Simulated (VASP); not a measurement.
Here is a VASP 6.6.1 calculation.

File INCAR:

```
ALGO     = Normal         # electronic algorithm
EDIFF    = 1E-6           # SCF threshold, eV
ENCUT    = 500            # plane-wave cutoff, eV
GGA      = PE             # functional
GGA_COMPAT= F            
ISIF     = 2              # what is computed and relaxed
ISMEAR   = -1             # smearing method
LASPH    = T              # aspherical terms in the spheres
LCHARG   = F              # write CHGCAR
LREAL    = F              # projectors in reciprocal space
LWAVE    = F              # write WAVECAR
NBANDS   = 15             # bands
NELM     = 120            # most SCF steps
PREC     = Accurate       # precision mode
SIGMA    = 0.1            # smearing width, eV
```

File KPOINTS:

```
k-points
0
Gamma
  8 8 8
```

Contents of POSCAR:

```
CsCl
1.0
    4.2000000000      0.0000000000      0.0000000000
    0.0000000000      4.2000000000      0.0000000000
    0.0000000000      0.0000000000      4.2000000000
Cs Cl
1 1
Direct
    0.0047619048      0.0000000000      0.0000000000
    0.5000000000      0.5000000000      0.5000000000
```

Potentials or basis: VASP PAW PBE potentials, release 64 (Cs_sv, Cl).

Launch:

```console
$ cat potpaw_PBE.64/Cs_sv/POTCAR potpaw_PBE.64/Cl/POTCAR > POTCAR
$ mpirun -np 1 vasp_std > vasp.out
```

Predict the pressure.

0.1 GPa.

Predict the band gap on the k mesh.

5.02 eV.

Estimate the largest force.

0.012 eV/Å.

Forces in eV/Å, atoms in the order of the input:
```
Cs  -0.012  0.000  0.000
Cl   0.012  0.000  0.000
```

Caveat: spin-orbit coupling is left out, which moves the levels of the heavy elements. A k mesh can miss the band edges.

A run of the PBE single point behind this (2 atoms in its input) took 16 s (wall time) on one MPI rank of Intel Xeon 6975P-C (Granite Rapids). The host was shared with other jobs.
